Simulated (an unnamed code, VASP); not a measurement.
**Two plane-wave programs on Ga**

```xyz
2
Lattice="0.0000 2.9392 2.9392 2.9392 0.0000 2.9392 2.9392 2.9392 0.0000" Properties=species:S:1:pos:R:3 pbc="T T T"
Ga   -0.7348   -0.7348   -0.7348
Ga    0.7348    0.7348    0.7348
```

Alike in both runs: functional PBE; k mesh 12 × 12 × 12; occupations fermi-dirac, width 0.05 eV; no spin polarisation.

The unnamed code relaxed the structure, and its values are those at the end. VASP's run is a single point on that final structure, the one shown.

|  | VASP | unnamed code |
| --- | --- | --- |
| version | VASP 6.6.1 | unnamed code |
| potentials or method | VASP PAW PBE potentials, release 64 (Ga_d) | PAW with the unnamed code's default frozen-core files, scalar-relativistic |
| plane-wave cutoff (eV) | 520 | 420 |
| valence electrons in the cell | 26 | 26 |

|  | VASP | unnamed code | unnamed code less VASP |
| --- | --- | --- | --- |
| pressure (GPa) | 0.2 | 0.0 | -0.15 |

How long it took:

|  | unnamed code | VASP |
| --- | --- | --- |
| wall time | 15 s | not given |
| run on | 1 thread | 1 core |
| processor | Arm Neoverse V1 | Intel Xeon 8259CL |
| launch command | `dft run input.yaml --threads 1 --pin off --max-ram 3072MiB --backend cpu --events-out ev --progress --plain --runs-dir out` | `mpirun -np 1 vasp_std > vasp.out` |

Each time is that of a single run on a host shared with other jobs, which can slow it. The unnamed code's time covers its whole relaxation, of 5 steps. The unnamed code was a development build.
